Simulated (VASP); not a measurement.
# HfH2 (Cm) in VASP: single point with LDA

Aim: the single point of HfH2 with LDA.

Program: VASP 6.6.1. These are calculated values, not measurements. Logs are shortened: lines on timing, memory, paths and dates and some standing lists are left out, and cuts for length are marked.

## Step 1: The cell of the first run

The structure is monoclinic, space group Cm (No. 8). The conventional cell has a = 5.512 Å, b = 3.461 Å, c = 3.461 Å, α = 90.00°, β = 128.90°, γ = 90.00°. Hf (site symmetry m) has 8 H at 1.83 to 2.14 Å within 2.4 Å. Within 2.4 Å of H (site symmetry m) lie 4 Hf at 1.83 to 2.13 Å and 4 H at 2.09 to 2.39 Å. Within 2.6 Å of H (site symmetry m) lie 4 Hf at 1.99 to 2.14 Å and 6 H at 2.09 to 2.51 Å.

## Step 2: Single point, LDA (shortest bond scaled by 0.9)

INCAR

```
  PREC = Accurate
  ENCUT = 520
  EDIFF = 1E-6
  ISMEAR = -1
  SIGMA = 0.05
  LREAL = F
  LASPH = T
  NELM = 80
  ALGO = Normal
  ISIF = 2
  LWAVE = F
  LCHARG = F
  NBANDS = 13
```

KPOINTS

```
Automatic mesh
0
Gamma
  11 11 11
```

POSCAR

```
HfH2
1.0
   -1.7307056792      1.7307056792      2.1447997069
    1.7307056792     -1.7307056792      2.1447997069
    1.7307056792      1.7307056792     -2.1447997069
Hf H
1 2
Direct
   -0.0375000000     -0.0125000000     -0.0250000000
    0.2875000000      0.7625000000      0.5250000000
    0.7500000000      0.2500000000      0.5000000000
```

Potentials or basis: VASP PAW LDA potentials, release 64 (Hf_pv, H).

The run is started by

```
$ cat potpaw_LDA.64/Hf_pv/POTCAR potpaw_LDA.64/H/POTCAR > POTCAR
$ mpirun -np 1 vasp_std > vasp.out
```

OUTCAR:

```text
PREC = Accurate
   ENCUT = 520
   EDIFF = 1E-6
   ISMEAR = -1
   LREAL = F
   LASPH = T
   NELM = 80
   ISIF = 2

 ion  position               nearest neighbor table
   1  0.962  0.987  0.975-   2 1.83   3 1.99   3 2.01   3 2.01   2 2.10   2 2.10   2 2.13   3 2.14

   2  0.288  0.763  0.525-   1 1.83   1 2.10   1 2.10   1 2.13
   3  0.750  0.250  0.500-   1 1.99   1 2.01   1 2.01   1 2.14

  LATTYP: Found a body centered tetragonal cell.
 ALAT       =     3.4614113584
 C/A-ratio  =     1.2392631125

  Lattice vectors:

 A1 = (  -1.7307056792,   1.7307056792,   2.1447997069)
 A2 = (   1.7307056792,  -1.7307056792,   2.1447997069)
 A3 = (   1.7307056792,   1.7307056792,  -2.1447997069)

Analysis of symmetry for initial positions (statically):
=====================================================================
 Subroutine PRICEL returns:
 Original cell was already a primitive cell.

 Routine SETGRP: Setting up the symmetry group for a
 body centered tetragonal supercell.

 Subroutine GETGRP returns: Found  2 space group operations
 (whereof  2 operations were pure point group operations)
 out of a pool of 16 trial point group operations.

The static configuration has the point symmetry C_1h.

Analysis of symmetry for dynamics (positions and initial velocities):
=====================================================================
 Subroutine PRICEL returns:
 Original cell was already a primitive cell.

 Routine SETGRP: Setting up the symmetry group for a
 body centered tetragonal supercell.

 Subroutine GETGRP returns: Found  2 space group operations
 (whereof  2 operations were pure point group operations)
 out of a pool of 16 trial point group operations.

The dynamic configuration has the point symmetry C_1h.

 Subroutine INISYM returns: Found  2 space group operations
 (whereof  2 operations are pure point group operations),
 and found     1 'primitive' translations

----------------------------------------------------------------------------------------

                                     Primitive cell

  volume of cell :      25.6976

  direct lattice vectors                    reciprocal lattice vectors
    -1.730705679  1.730705679  2.144799707     0.000000000  0.288899497  0.233122001
     1.730705679 -1.730705679  2.144799707     0.288899497  0.000000000  0.233122001
     1.730705679  1.730705679 -2.144799707     0.288899497  0.288899497  0.000000000

  length of vectors
     3.254358628  3.254358628  3.254358628     0.371226059  0.371226059  0.408565587

  position of ions in fractional coordinates (direct lattice)
     0.962500000  0.987500000  0.975000000
     0.287500000  0.762500000  0.525000000
     0.750000000  0.250000000  0.500000000

  ion indices of the primitive-cell ions
   primitive index   ion index
                 1           1
                 2           2
                 3           3

----------------------------------------------------------------------------------------

 KPOINTS: Automatic mesh

Automatic generation of k-mesh.
 Grid dimensions read from file:
 generate k-points for:   11   11   11

 Generating k-lattice:

  Cartesian coordinates                     Fractional coordinates (reciprocal lattice)
     0.000000000  0.026263591  0.021192909     0.090909091  0.000000000  0.000000000
     0.026263591  0.000000000  0.021192909     0.000000000  0.090909091  0.000000000
     0.026263591  0.026263591  0.000000000     0.000000000  0.000000000  0.090909091

  Length of vectors
     0.033747824  0.033747824  0.037142326

  Shift w.r.t. Gamma in fractional coordinates (k-lattice)
     0.000000000  0.000000000  0.000000000

 Subroutine IBZKPT returns following result:
 ===========================================

 Found    366 irreducible k-points:

 Following reciprocal coordinates:
            Coordinates               Weight
  0.000000  0.000000  0.000000      1.000000
  0.090909  0.000000 -0.000000      2.000000
  0.000000  0.090909 -0.000000      4.000000
  0.000000  0.090909 -0.090909      2.000000
  0.181818  0.000000  0.000000      2.000000
  0.000000  0.181818  0.000000      4.000000
[... 16 lines left out ...]
  0.272727  0.090909  0.000000      4.000000
  0.000000  0.363636 -0.090909      4.000000
 [... further k-points ...]
   k-points           NKPTS =    366   k-points in BZ     NKDIM =    366   number of bands    NBANDS=     13
   number of dos      NEDOS =    301   number of ions     NIONS =      3
   total plane-waves  NPLWV =  13824
   dimension x,y,z NGX =    24 NGY =   24 NGZ =   24
   dimension x,y,z NGXF=    48 NGYF=   48 NGZF=   48
   ions per type =               1   2
   NGX,Y,Z   is equivalent  to a cutoff of  12.26, 12.26, 12.26 a.u.
   NGXF,Y,Z  is equivalent  to a cutoff of  24.52, 24.52, 24.52 a.u.
 SYSTEM =  unknown system
   PREC   = accura    normal or accurate (medium, high low for compatibility)
   ISTART =      0    job   : 0-new  1-cont  2-samecut
   ICHARG =      2    charge: 1-file 2-atom 10-const
   ISPIN  =      1    spin polarized calculation?
   LNONCOLLINEAR =      F non collinear calculations
   LSORBIT =      F    spin-orbit coupling
   LASPH  =      T    aspherical Exc in radial PAW
   ENCUT  =  520.0 eV  38.22 Ry    6.18 a.u.   6.05  6.05  6.05*2*pi/ulx,y,z
   NELM   =     80;   NELMIN=  2; NELMDL= -5     # of ELM steps
   EDIFF  = 0.1E-05   stopping-criterion for ELM
   LREAL  =      F    real-space projection
   EDIFFG = 0.1E-04   stopping-criterion for IOM
   NSW    =      0    number of steps for IOM
   IBRION =     -1    ionic relax: 0-MD 1-quasi-New 2-CG
   NFREE  =      0    steps in history (QN), initial steepest desc. (CG)
   ISIF   =      2    stress and relaxation
   ISYM   =      2    0-nonsym 1-usesym 2-fastsym
   POTIM  = 0.5000    time-step for ionic-motion
   TEBEG  =    0.0;   TEEND  =   0.0 temperature during run
   PSTRESS=    0.0 pullay stress
   NELECT =      12.0000    total number of electrons
   NUPDOWN=      -1.0000    fix difference up-down
   EMIN   =  10.00;   EMAX   =-10.00  energy-range for DOS
   EFERMI =   0.00;   METHOD = LEGACY
   ISMEAR =    -1;   SIGMA  =   0.05  broadening in eV -4-tet -1-fermi 0-gaus
   EFERMI_NEDOS =   21; number of points for ismear=-14 and -15
   IALGO  =     38    algorithm
   IMIX   =      4    mixing-type and parameters
     AMIX     =   0.40;   BMIX     =  1.00
     AMIX_MAG =   1.60;   BMIX_MAG =  1.00
  volume/ion in A,a.u.               =       8.57        57.81
  Fermi-wavevector in a.u.,A,eV,Ry     =   1.270099  2.400139 21.948253  1.613151
  Thomas-Fermi vector in A             =   2.403104
   LORBIT       =      0    0 simple, 1 ext, 2 COOP (PROOUT), +10 PAW based schemes
   GGA     = CA    functional components
   LHFCALC =     F    Hartree Fock is set to
   AEXX    =    0.0000 exact exchange contribution
   IVDW    =     0    specifies the selected vdW correction
   LEPSILON=     F    determine dielectric tensor
   LRPA    =     F    only Hartree local field effects (RPA)
 non-spin polarized calculation
  energy-cutoff  :      520.00
  volume of cell :       25.70
 maximum number of plane-waves:       720
   NGX = 13   NGY = 13   NGZ = 13

 number of electron      12.0000002 magnetization

 Free energy of the ion-electron system (eV)
  ---------------------------------------------------
  ext. energy  EPLUGINS =         0.00000000
  ---------------------------------------------------
  free energy    TOTEN  =       -19.33990611 eV

  energy without entropy =      -19.33543001  energy(sigma->0) =      -19.33766806

 E-fermi :   5.3613     XC(G=0): -11.7163

 val. band max:        5.3458709816   @ k =  -0.1818   0.4545  -0.4545
 cond. band min:       5.3634062107   @ k =   0.0000   0.0909  -0.0909
 fundamental gap:      0.0175352290
 Fermi energy:         5.3613040174

 k-point     1 :       0.0000    0.0000    0.0000
  band No.  band energies     occupation
      1     -25.3300      2.00000
      2     -25.3127      2.00000
      3     -25.2528      2.00000
      4      -5.9008      2.00000
      5       3.3834      2.00000
      6       4.8970      1.99981
      7       5.3974      0.65406
      8       6.2209      0.00000
      9       7.1542      0.00000
     10       8.6233      0.00000
     11      16.6503      0.00000
     12      17.0480      0.00000
     13      17.3107      0.00000

 k-point     2 :       0.0909    0.0000   -0.0000
  band No.  band energies     occupation
      1     -25.3748      2.00000
      2     -25.3234      2.00000
      3     -25.2657      2.00000
      4      -5.6553      2.00000
      5       2.5219      2.00000
      6       5.0037      1.99844
      7       5.5252      0.07267
      8       7.0915      0.00000
      9       7.3697      0.00000
     10       8.4541      0.00000
     11      15.7280      0.00000
     12      17.0449      0.00000
     13      17.8068      0.00000

 k-point     3 :       0.0000    0.0909   -0.0000
  band No.  band energies     occupation
      1     -25.3550      2.00000
      2     -25.3392      2.00000
      3     -25.2682      2.00000
      4      -5.6684      2.00000
      5       2.6188      2.00000
      6       4.9025      1.99979
      7       5.4800      0.17024
      8       7.0892      0.00000
      9       7.3727      0.00000
     10       8.4809      0.00000
     11      15.8041      0.00000
     12      17.0448      0.00000
     13      17.7129      0.00000
[... 305 lines left out ...]
 k-point    23 :       0.2727    0.0909    0.0000
  band No.  band energies     occupation
      1     -25.7588      2.00000
      2     -25.4303      2.00000
      3     -25.3027      2.00000
      4      -3.5037      2.00000
      5      -0.0850      2.00000
      6       4.7907      1.99998
      7       6.3221      0.00000
      8       7.7479      0.00000
      9       9.0213      0.00000
     10      11.4108      0.00000
     11      14.0860      0.00000
     12      14.9030      0.00000
     13      17.0580      0.00000

 k-point    24 :       0.0000    0.3636   -0.0909
  band No.  band energies     occupation
      1     -25.7267      2.00000
      2     -25.4465      2.00000
      3     -25.3072      2.00000
      4      -3.6623      2.00000
      5       0.1283      2.00000
      6       4.6927      2.00000
      7       6.2177      0.00000
      8       7.7169      0.00000
      9       9.0645      0.00000
     10      11.1864      0.00000
     11      14.0263      0.00000
     12      15.5073      0.00000
     13      17.0614      0.00000

 [... further k-points ...]

------------------------ aborting loop because EDIFF is reached ----------------------------------------

  FORCE on cell =-STRESS in cart. coord.  units (eV):
  Direction    XX          YY          ZZ          XY          YZ          ZX
  --------------------------------------------------------------------------------------
  -------------------------------------------------------------------------------------
  Total       -1.0314658      0.0971329     -0.5421448      0.0000000      0.8279467      0.0000000
  in kB      -64.3090743      6.0559693    -33.8012475      0.0000000     51.6202099      0.0000000
  external PRESSURE =     -30.6847842 kB  Pullay stress =       0.0000000 kB

 VOLUME and BASIS-vectors are now :
 -----------------------------------------------------------------------------
  energy-cutoff  :      520.00
  volume of cell :       25.70
      direct lattice vectors                 reciprocal lattice vectors
    -1.730705679  1.730705679  2.144799707     0.000000000  0.288899497  0.233122001
     1.730705679 -1.730705679  2.144799707     0.288899497  0.000000000  0.233122001
     1.730705679  1.730705679 -2.144799707     0.288899497  0.288899497  0.000000000

 POSITION                                       TOTAL-FORCE (eV/Angst)
 -----------------------------------------------------------------------------------
      1.73071      1.64417      2.09118         0.000000      1.422409      1.022050
      1.73071      0.08654      1.12602         0.000000     -1.202692     -0.864476
     -0.00000      1.73071      1.07240        -0.000000     -0.219716     -0.157574
 -----------------------------------------------------------------------------------
    total drift:                               -0.000000      0.000207      0.000163

  FREE ENERGIE OF THE ION-ELECTRON SYSTEM (eV)
  ---------------------------------------------------
  free  energy   TOTEN  =       -19.3399061062 eV

  energy  without entropy=      -19.3354300088  energy(sigma->0) =      -19.33766806
```

Wall time 25 s (1 thread of Intel Xeon 6975P-C (Granite Rapids), shared host); peak memory 0.23 GiB.

What came out:

```yaml
Free_energy: -19.3399 eV
Pressure: -3.1 GPa
Largest_force: 1.752 eV/Å
Band_gap_on_the_k_mesh: zero (band 6 reaches 5.75 eV, above the bottom of band 7 at 5.04 eV)
```

Forces on the atoms (eV/Å):
```
Hf   0.000  1.422  1.022
H    0.000 -1.203 -0.864
H    0.000 -0.220 -0.158
```

Stress tensor (GPa, compression positive):
```
-6.43  0.00  0.00
 0.00  0.61  5.16
 0.00  5.16 -3.38
```

Caveat: the cell differs from its parent crystal (shortest bond scaled by 0.9); spin-orbit coupling is left out, which moves the levels of the heavy elements; forces of over 1 eV/Å act on the atoms, so gaps and moduli don't describe the material at rest.
